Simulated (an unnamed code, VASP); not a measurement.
# One calculation of FeO, two programs

Contents of INCAR:

```
SYSTEM = FeO
ALGO     = Normal         ! electronic algorithm
EDIFF    = 1E-6           ! SCF threshold, eV
ENCUT    = 520            ! plane-wave cutoff, eV
GGA      = PS             ! functional
ISIF     = 2              ! what is computed and relaxed
ISMEAR   = -1             ! smearing method
ISPIN    = 2              ! spin polarisation
IVDW     = 13             ! dispersion correction
LASPH    = .True.         ! aspherical terms in the spheres
LCHARG   = .False.        ! write CHGCAR
LMAXMIX  = 4              ! l up to which the mixer works
LORBIT   = 11             ! projections on sites
LREAL    = .False.        ! projectors in reciprocal space
LWAVE    = .False.        ! write WAVECAR
MAGMOM   = 3 0            ! initial moments
NBANDS   = 18             ! bands
NELM     = 150            ! most SCF steps
PREC     = Accurate       ! precision mode
SIGMA    = 0.05           ! smearing width, eV
```

File KPOINTS:

```
k-points
0
Gamma
  11 11 11
  0 0 0
```

POSCAR

```
FeO
1.0
    0.0000000000      2.1976734774      2.1976734774
    2.1976734774      0.0000000000      2.1976734774
    2.1976734774      2.1976734774      0.0000000000
Fe O
1 1
Direct
    0.0000000000      0.0000000000      0.0000000000
    0.5000000000      0.5000000000      0.5000000000
```

File input.yaml:

```yaml
crystal:
  lattice:
    - [0.0, 2.1976734774, 2.1976734774]
    - [2.1976734774, 0.0, 2.1976734774]
    - [2.1976734774, 2.1976734774, 0.0]
  atoms:
    - { symbol: Fe, position: [0.0, 0.0, 0.0], spin: 3.0 }
    - { symbol: O, position: [0.5, 0.5, 0.5] }
hamiltonian:
  xc: pbesol
  pseudopotentials: { kind: paw }
  dispersion: d4
magnetization:
  spin_polarized: true
kpoints:
  mp_grid: { grid: [11, 11, 11] }
scf:
  occupations: { method: fermi_dirac, width: 0.05 }
output:
  forces: true
  stress: true
  eigenvalues: true
```

Alike in both runs: task single point; functional PBEsol; dispersion D4; k mesh 11 × 11 × 11; occupations fermi-dirac, width 0.05 eV; collinear spin.

|  | VASP | unnamed code |
| --- | --- | --- |
| version | VASP 6.6.1 | unnamed code |
| potentials or method | VASP PAW PBE potentials, release 64 (Fe, O) | unnamed-code PAW |
| plane-wave cutoff (eV) | 520 | 420 |
| valence electrons in the cell | 14 | 22 |

|  | VASP | unnamed code | unnamed code less VASP |
| --- | --- | --- | --- |
| gap on the k mesh at the Fermi level (eV) | none | none | - |
| pressure (GPa) | -19.3 | -19.4 | -0.05 |
| net moment per atom (μB) | 2.00 | 2.00 | 0.000 |
| size of the moment on the site where the two differ most (μB) | 3.62 | 3.47 | -0.152 |

VASP's potentials were made for PBE, not for PBEsol. Site moments also hang on the region over which each program counts them. A gap of «none» marks a metal or a gap that the smearing closes. VASP's potentials hold 14 valence electrons a cell and the unnamed code's 22, so a difference there can come from the potentials and not from the codes.

Time and hardware:

|  | VASP | unnamed code |
| --- | --- | --- |
| wall time | not given | 2 s |
| run on | 1 core | 2 threads |
| processor | Intel Xeon 8259CL | Arm Neoverse V2 |
| launch command | `mpirun -np 1 vasp_std > vasp.out` | `dft run input.yaml --threads 2 --pin off --max-ram 5120MiB --backend cpu --events-out ev --progress --plain --runs-dir out` |

Each run was timed once on a shared host, so it is rough. A run may also have computed things that aren't shown. The unnamed code was a development build. These times show the scale of the cost.
